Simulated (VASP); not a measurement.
Write the native input for VASP 6.6.1 that does the following.

```yaml
Task: single point
Functional: PBEsol
Potentials_or_basis: VASP PAW PBE potentials, release 64 (Pd)
Cutoff: 500 eV
k_mesh: 20 × 20 × 20
Occupations: fermi-dirac, width 0.05 eV
Spin: no spin polarisation
Dipole_correction: no
Further_INCAR_settings: ALGO = Normal; EDIFF = 1e-06; NBANDS = 11
```

The structure of Pd lies in POSCAR:

```
Pd
1.0
   -1.3649060681      1.3649060681      1.3649060681
    1.3649060681     -1.3649060681      1.3649060681
    1.3649060681      1.3649060681     -1.3649060681
Pd
1
Direct
    0.0000000000      0.0000000000      0.0000000000
```

This isn't the form of Pd at room conditions, which is fcc.

These files were run (other wordings do the same):

INCAR

```
PREC     = Accurate       # precision mode
ENCUT    = 500            # plane-wave cutoff, eV
EDIFF    = 1E-6           # SCF threshold, eV
ISMEAR   = -1             # smearing method
SIGMA    = 0.05           # smearing width, eV
LREAL    = F              # projectors in reciprocal space
LASPH    = T              # aspherical terms in the spheres
NELM     = 120            # most SCF steps
ALGO     = Normal         # electronic algorithm
ISIF     = 2              # what is computed and relaxed
LWAVE    = F              # write WAVECAR
LCHARG   = F              # write CHGCAR
GGA      = PS             # functional
NBANDS   = 11             # bands
GGA_COMPAT= F
```

KPOINTS

```
regular mesh
0
Gamma
  20 20 20
```

Potentials or basis: VASP PAW PBE potentials, release 64 (Pd).

Run with:

```sh
$ cat potpaw_PBE.64/Pd/POTCAR > POTCAR
$ mpirun -np 1 vasp_std > vasp.out
```

Results of the run:

```
Pressure               : 189.9 GPa
Band gap on the k mesh : zero (bands 5 and 6 overlap by 3.24 eV)
```

Caveat: the cell stands under pressure; the PAW data sets were made with another functional, which shifts forces and pressure a little.

It used 14 s of CPU time on 1 thread of Intel Xeon 8259CL (shared host).
